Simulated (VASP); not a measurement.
# GaMo (P-6m2) in VASP: single point with PBE

Aim: the single point of GaMo with PBE.

Everything below comes from runs of VASP 6.6.1. Logs are shortened: lines on timing, memory, paths and dates and some standing lists are left out, and cuts for length are marked.

### Step 1. The cell of the first run

Symmetry: P-6m2, No. 187, hexagonal system. Conventional cell: a = 2.871 Å, b = 2.871 Å, c = 4.376 Å, α = 90.00°, β = 90.00°, γ = 120.00°. Ga (site symmetry -6m2) has 6 Mo at 2.75 Å and 6 Ga at 2.87 Å within 3.6 Å. Mo (site symmetry -6m2) has 6 Ga at 2.75 Å and 6 Mo at 2.87 Å within 3.6 Å.

The cell was generated, and may not be a known phase.

### Step 2. Single point, PBE

Contents of INCAR:

```
PREC = Accurate ; ENCUT = 520
EDIFF = 1E-6 ; ISMEAR = 0
SIGMA = 0.1 ; LREAL = F
LASPH = T ; NELM = 60
ALGO = Fast ; ISIF = 2
LWAVE = F ; LCHARG = F
GGA = PE ; NBANDS = 20
```

Contents of KPOINTS:

```
regular mesh
0
Gamma
  18 18 10
```

Contents of POSCAR:

```
GaMo
1.0
    2.8711388618      0.0000000000      0.0000000000
   -1.4355694309      2.4864791921      0.0000000000
    0.0000000000      0.0000000000      4.3762735460
Ga Mo
1 1
Direct
    0.3333333333      0.6666666667      0.0000000000
    0.0000000000      0.0000000000      0.5000000000
```

Potentials or basis: VASP PAW PBE potentials, release 64 (Ga_d, Mo_sv).

Run with:

```bash
$ cat potpaw_PBE.64/Ga_d/POTCAR potpaw_PBE.64/Mo_sv/POTCAR > POTCAR
$ mpirun -np 1 vasp_std > vasp.out
```

OUTCAR:

```text
PREC = Accurate
   ENCUT = 520
   EDIFF = 1E-6
   ISMEAR = 0
   LREAL = F
   LASPH = T
   NELM = 60
   ISIF = 2
   GGA = PE

 ion  position               nearest neighbor table
   1  0.333  0.667  0.000-   2 2.75   2 2.75   2 2.75   2 2.75   2 2.75   2 2.75
   2  0.000  0.000  0.500-   1 2.75   1 2.75   1 2.75   1 2.75   1 2.75   1 2.75

  LATTYP: Found a hexagonal cell.
 ALAT       =     2.8711388618
 C/A-ratio  =     1.5242291497

  Lattice vectors:

 A1 = (   2.8711388618,   0.0000000000,   0.0000000000)
 A2 = (  -1.4355694309,   2.4864791921,   0.0000000000)
 A3 = (   0.0000000000,   0.0000000000,   4.3762735460)

Analysis of symmetry for initial positions (statically):
=====================================================================
 Subroutine PRICEL returns:
 Original cell was already a primitive cell.

 Routine SETGRP: Setting up the symmetry group for a
 hexagonal supercell.

 Subroutine GETGRP returns: Found 12 space group operations
 (whereof 12 operations were pure point group operations)
 out of a pool of 24 trial point group operations.

The static configuration has the point symmetry D_3h.

Analysis of symmetry for dynamics (positions and initial velocities):
=====================================================================
 Subroutine PRICEL returns:
 Original cell was already a primitive cell.

 Routine SETGRP: Setting up the symmetry group for a
 hexagonal supercell.

 Subroutine GETGRP returns: Found 12 space group operations
 (whereof 12 operations were pure point group operations)
 out of a pool of 24 trial point group operations.

The dynamic configuration has the point symmetry D_3h.

 Subroutine INISYM returns: Found 12 space group operations
 (whereof 12 operations are pure point group operations),
 and found     1 'primitive' translations

----------------------------------------------------------------------------------------

                                     Primitive cell

  volume of cell :      31.2423

  direct lattice vectors                    reciprocal lattice vectors
     2.871138862  0.000000000  0.000000000     0.348293847  0.201087546  0.000000000
    -1.435569431  2.486479192  0.000000000     0.000000000  0.402175093  0.000000000
     0.000000000  0.000000000  4.376273546     0.000000000  0.000000000  0.228504912

  length of vectors
     2.871138862  2.871138862  4.376273546     0.402175093  0.402175093  0.228504912

  position of ions in fractional coordinates (direct lattice)
     0.333333333  0.666666667  0.000000000
     0.000000000  0.000000000  0.500000000

  ion indices of the primitive-cell ions
   primitive index   ion index
                 1           1
                 2           2

----------------------------------------------------------------------------------------

 KPOINTS: regular mesh

Automatic generation of k-mesh.
 Grid dimensions read from file:
 generate k-points for:   18   18   10

 Generating k-lattice:

  Cartesian coordinates                     Fractional coordinates (reciprocal lattice)
     0.019349658  0.011171530  0.000000000     0.055555556  0.000000000  0.000000000
     0.000000000  0.022343061  0.000000000     0.000000000  0.055555556  0.000000000
     0.000000000  0.000000000  0.022850491     0.000000000  0.000000000  0.100000000

  Length of vectors
     0.022343061  0.022343061  0.022850491

  Shift w.r.t. Gamma in fractional coordinates (k-lattice)
     0.000000000  0.000000000  0.000000000

 Subroutine IBZKPT returns following result:
 ===========================================

 Found    222 irreducible k-points:

 Following reciprocal coordinates:
            Coordinates               Weight
  0.000000  0.000000  0.000000      1.000000
  0.055556  0.000000  0.000000      6.000000
  0.111111  0.000000  0.000000      6.000000
  0.166667  0.000000  0.000000      6.000000
  0.222222  0.000000  0.000000      6.000000
  0.277778  0.000000  0.000000      6.000000
[... 16 lines left out ...]
  0.333333  0.111111  0.000000     12.000000
  0.388889  0.111111  0.000000     12.000000
 [... further k-points ...]
   k-points           NKPTS =    222   k-points in BZ     NKDIM =    222   number of bands    NBANDS=     20
   number of dos      NEDOS =    301   number of ions     NIONS =      2
   total plane-waves  NPLWV =  20736
   dimension x,y,z NGX =    24 NGY =   24 NGZ =   36
   dimension x,y,z NGXF=    48 NGYF=   48 NGZF=   72
   ions per type =               1   1
   NGX,Y,Z   is equivalent  to a cutoff of  13.90, 13.90, 13.68 a.u.
   NGXF,Y,Z  is equivalent  to a cutoff of  27.79, 27.79, 27.35 a.u.
 SYSTEM =  unknown system
   PREC   = accura    normal or accurate (medium, high low for compatibility)
   ISTART =      0    job   : 0-new  1-cont  2-samecut
   ICHARG =      2    charge: 1-file 2-atom 10-const
   ISPIN  =      1    spin polarized calculation?
   LNONCOLLINEAR =      F non collinear calculations
   LSORBIT =      F    spin-orbit coupling
   LASPH  =      T    aspherical Exc in radial PAW
   ENCUT  =  520.0 eV  38.22 Ry    6.18 a.u.   5.34  5.34  8.14*2*pi/ulx,y,z
   NELM   =     60;   NELMIN=  2; NELMDL= -5     # of ELM steps
   EDIFF  = 0.1E-05   stopping-criterion for ELM
   LREAL  =      F    real-space projection
   EDIFFG = 0.1E-04   stopping-criterion for IOM
   NSW    =      0    number of steps for IOM
   IBRION =     -1    ionic relax: 0-MD 1-quasi-New 2-CG
   NFREE  =      0    steps in history (QN), initial steepest desc. (CG)
   ISIF   =      2    stress and relaxation
   ISYM   =      2    0-nonsym 1-usesym 2-fastsym
   POTIM  = 0.5000    time-step for ionic-motion
   TEBEG  =    0.0;   TEEND  =   0.0 temperature during run
   PSTRESS=    0.0 pullay stress
   NELECT =      27.0000    total number of electrons
   NUPDOWN=      -1.0000    fix difference up-down
   EMIN   =  10.00;   EMAX   =-10.00  energy-range for DOS
   EFERMI =   0.00;   METHOD = LEGACY
   ISMEAR =     0;   SIGMA  =   0.10  broadening in eV -4-tet -1-fermi 0-gaus
   EFERMI_NEDOS =   21; number of points for ismear=-14 and -15
   IALGO  =     68    algorithm
   IMIX   =      4    mixing-type and parameters
     AMIX     =   0.40;   BMIX     =  1.00
     AMIX_MAG =   1.60;   BMIX_MAG =  1.00
  volume/ion in A,a.u.               =      15.62       105.42
  Fermi-wavevector in a.u.,A,eV,Ry     =   1.559367  2.946776 33.084260  2.431625
  Thomas-Fermi vector in A             =   2.662735
   LORBIT       =      0    0 simple, 1 ext, 2 COOP (PROOUT), +10 PAW based schemes
   GGA     = PE    functional components
   LHFCALC =     F    Hartree Fock is set to
   AEXX    =    0.0000 exact exchange contribution
   IVDW    =     0    specifies the selected vdW correction
   LEPSILON=     F    determine dielectric tensor
   LRPA    =     F    only Hartree local field effects (RPA)
 non-spin polarized calculation
 RMM-DIIS sequential band-by-band and
 Gauss-broadening in eV      SIGMA  =   0.10
  energy-cutoff  :      520.00
  volume of cell :       31.24
 maximum number of plane-waves:       869
 NGX is ok and might be reduce to    24

 number of electron      26.9999998 magnetization

 Free energy of the ion-electron system (eV)
  ---------------------------------------------------
  ext. energy  EPLUGINS =         0.00000000
  ---------------------------------------------------
  free energy    TOTEN  =       -13.82263874 eV

  energy without entropy =      -13.81702946  energy(sigma->0) =      -13.81983410

 E-fermi :   9.7173     XC(G=0): -12.7125

 val. band max:        9.6913260170   @ k =   0.2222   0.1667   0.2000
 cond. band min:       9.7224205199   @ k =   0.2778   0.1111   0.5000
 fundamental gap:      0.0310945028
 Fermi energy:         9.7173170380

 k-point     1 :       0.0000    0.0000    0.0000
  band No.  band energies     occupation
      1     -51.2305      2.00000
      2     -25.4577      2.00000
      3     -24.7791      2.00000
      4     -24.7791      2.00000
      5      -5.0225      2.00000
      6      -5.0122      2.00000
[... 12 lines left out ...]
     19      22.1929      0.00000
     20      22.3785      0.00000

 k-point     2 :       0.0556    0.0000    0.0000
  band No.  band energies     occupation
      1     -51.2268      2.00000
      2     -25.4536      2.00000
      3     -24.8063      2.00000
      4     -24.7853      2.00000
      5      -5.0200      2.00000
      6      -5.0108      2.00000
[... 12 lines left out ...]
     19      21.7632      0.00000
     20      22.7479      0.00000

 k-point     3 :       0.1111    0.0000    0.0000
  band No.  band energies     occupation
      1     -51.2161      2.00000
      2     -25.4418      2.00000
      3     -24.8843      2.00000
      4     -24.8032      2.00000
      5      -5.0320      2.00000
      6      -4.9885      2.00000
[... 12 lines left out ...]
     19      20.8790      0.00000
     20      23.0914      0.00000

 k-point     4 :       0.1667    0.0000    0.0000
  band No.  band energies     occupation
      1     -51.1997      2.00000
      2     -25.4236      2.00000
      3     -25.0025      2.00000
      4     -24.8304      2.00000
      5      -5.0527      2.00000
      6      -4.9537      2.00000
[... 12 lines left out ...]
     19      19.9290      0.00000
     20      23.1998      0.00000

 k-point     5 :       0.2222    0.0000    0.0000
  band No.  band energies     occupation
      1     -51.1796      2.00000
      2     -25.4013      2.00000
      3     -25.1454      2.00000
      4     -24.8637      2.00000
      5      -5.0788      2.00000
      6      -4.9131      2.00000
[... 12 lines left out ...]
     19      19.0391      0.00000
     20      23.0605      0.00000
[... 353 lines left out ...]
      6      -4.9193      2.00000
[... 12 lines left out ...]
     19      16.8932      0.00000
     20      22.3829      0.00000

 k-point    22 :       0.2778    0.1111    0.0000
  band No.  band energies     occupation
      1     -51.1323      2.00000
      2     -25.4294      2.00000
      3     -25.3488      2.00000
      4     -24.9838      2.00000
      5      -5.1016      2.00000
      6      -4.9413      2.00000
[... 12 lines left out ...]
     19      16.4942      0.00000
     20      21.7208      0.00000

 k-point    23 :       0.3333    0.1111    0.0000
  band No.  band energies     occupation
      1     -51.1166      2.00000
      2     -25.5255      2.00000
      3     -25.3315      2.00000
      4     -25.0179      2.00000
      5      -5.1206      2.00000
      6      -4.9632      2.00000
[... 12 lines left out ...]
     19      16.4878      0.00000
     20      21.2209      0.00000

 k-point    24 :       0.3889    0.1111    0.0000
  band No.  band energies     occupation
      1     -51.1064      2.00000
      2     -25.5878      2.00000
      3     -25.3202      2.00000
      4     -25.0401      2.00000
      5      -5.1333      2.00000
      6      -4.9776      2.00000
[... 12 lines left out ...]
     19      16.9432      0.00000
     20      20.8993      0.00000

 [... further k-points ...]

------------------------ aborting loop because EDIFF is reached ----------------------------------------

  FORCE on cell =-STRESS in cart. coord.  units (eV):
  Direction    XX          YY          ZZ          XY          YZ          ZX
  --------------------------------------------------------------------------------------
  -------------------------------------------------------------------------------------
  Total        0.0693128      0.0693128      0.0986955      0.0000000     -0.0000000      0.0000000
  in kB        3.5545150      3.5545150      5.0613259      0.0000000     -0.0000000      0.0000000
  external PRESSURE =       4.0567853 kB  Pullay stress =       0.0000000 kB

 VOLUME and BASIS-vectors are now :
 -----------------------------------------------------------------------------
  energy-cutoff  :      520.00
  volume of cell :       31.24
      direct lattice vectors                 reciprocal lattice vectors
     2.871138862  0.000000000  0.000000000     0.348293847  0.201087546  0.000000000
    -1.435569431  2.486479192  0.000000000     0.000000000  0.402175093  0.000000000
     0.000000000  0.000000000  4.376273546     0.000000000  0.000000000  0.228504912

 POSITION                                       TOTAL-FORCE (eV/Angst)
 -----------------------------------------------------------------------------------
     -0.00000      1.65765      0.00000         0.000000     -0.000000      0.000000
      0.00000      0.00000      2.18814        -0.000000      0.000000      0.000000
 -----------------------------------------------------------------------------------
    total drift:                               -0.000000      0.000000     -0.000000

  FREE ENERGIE OF THE ION-ELECTRON SYSTEM (eV)
  ---------------------------------------------------
  free  energy   TOTEN  =       -13.8226387441 eV

  energy  without entropy=      -13.8170294622  energy(sigma->0) =      -13.81983410
```

It took 4.2 min on 1 thread of Intel Xeon (Emerald Rapids), shared host; peak memory 0.26 GiB.

What came out:

```
Free energy            : -13.8226 eV
Pressure               : 0.4 GPa
Band gap on the k mesh : zero (an odd number of electrons rules out a gap without spin polarisation)
```

The gap in the log of VASP goes by the Fermi energy; the results here count the filled bands.